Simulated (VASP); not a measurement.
Ca8O, 9 atoms in the cell. The cell holds a slab with vacuum, 9 atoms: a = 7.813 Å, b = 7.813 Å, c = 18.109 Å, α = 90.00°, β = 90.00°, γ = 90.00°. 

| Item | Value |
| --- | --- |
| Program | VASP 6.6.1 |
| Task | single point |
| Functional | PBE |
| Potentials or basis | VASP PAW PBE potentials, release 64 (Ca_sv, O) |
| Cutoff | 520 eV |
| k mesh | 4 × 4 × 1 |
| Occupations | gaussian, width 0.1 eV |
| Spin | no spin polarisation |
| Dipole correction | yes |
| Further INCAR settings | ALGO = Normal; EDIFF = 1e-06; NBANDS = 53 |

Potentials or basis: VASP PAW PBE potentials, release 64 (Ca_sv, O).

Launch:

```sh
$ cat potpaw_PBE.64/Ca_sv/POTCAR potpaw_PBE.64/O/POTCAR > POTCAR
$ mpirun -np 1 vasp_std > vasp.out
```

Hardware: 1 thread of AMD EPYC 9R14 (Zen 4) (shared host).

**Question.** Estimate the wall time of this run.

**Answer.** Run time: 17 min on 1 thread of AMD EPYC 9R14 (Zen 4) (shared host), peak memory 1 GiB. Counts: scf iterations 24, k points 6.
